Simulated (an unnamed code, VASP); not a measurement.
## Two plane-wave programs on Rh6N

```xyz
14
Lattice="5.3650 0.0000 0.0000 0.0000 5.3650 0.0000 0.0000 0.0000 22.4874" Properties=species:S:1:pos:R:3 pbc="T T T"
Rh    1.3413    1.3413    4.0000
Rh    1.3413    4.0238    4.0000
Rh    4.0238    1.3413    4.0000
Rh    4.0238    4.0238    4.0000
Rh    0.0000    0.0000    5.8439
Rh    0.0000    2.6825    5.8439
Rh    2.6825    0.0000    5.8439
Rh    2.6825    2.6825    5.8439
Rh    1.3413    1.3413    7.6874
Rh    1.3413    4.0238    7.6874
Rh    4.0238    1.3413    7.6874
Rh    4.0238    4.0238    7.6874
N     1.3413    2.6825   10.7874
N     1.3413    2.6825   11.8874
```

Alike in both runs: task single point; functional PBE; dispersion D3(BJ); k mesh 5 × 5 × 1; occupations gaussian, width 0.1 eV; no spin polarisation.

|  | VASP | unnamed code |
| --- | --- | --- |
| version | VASP 6.6.1 | unnamed code |
| potentials or method | VASP PAW PBE potentials, release 64 (Rh_pv, N) | scalar-relativistic, plane waves, PAW |
| plane-wave cutoff (eV) | 520 | 420 |
| valence electrons in the cell | 190 | 214 |

```csv
,VASP,unnamed code,unnamed code less VASP
gap on the k mesh at the Fermi level (eV),none,none,-
rms of the force components (eV/Å),0.480,0.090,-0.3906
"work function, face that differs most (eV)",4.93,4.93,+0.002
```

Atom by atom the forces differ by 0.392 eV/Å (rms over components). A gap of «none» marks a metal or a gap that the smearing closes. One of these differences is far larger than is usual between the two programs; its cause wasn't traced. VASP's potentials hold 190 valence electrons a cell and the unnamed code's 214, so a difference there can come from the potentials and not from the codes.

Noted on VASP's run: the standard files for N, O and F lose accuracy on very short bonds.

Run times:

|  | VASP | unnamed code |
| --- | --- | --- |
| wall time | not given | 42 s |
| run on | 1 core | 2 threads |
| processor | Intel Xeon 8259CL | Arm Neoverse V2 |
| launch command | `mpirun -np 1 vasp_std > vasp.out` | `dft run input.yaml --threads 2 --pin off --max-ram 6144MiB --backend cpu --events-out ev --progress --plain --runs-dir out` |

Each time is that of a single run on a host shared with other jobs, which can slow it. A run may also have computed things that aren't shown. The unnamed code was a development build. These times show the scale of the cost.
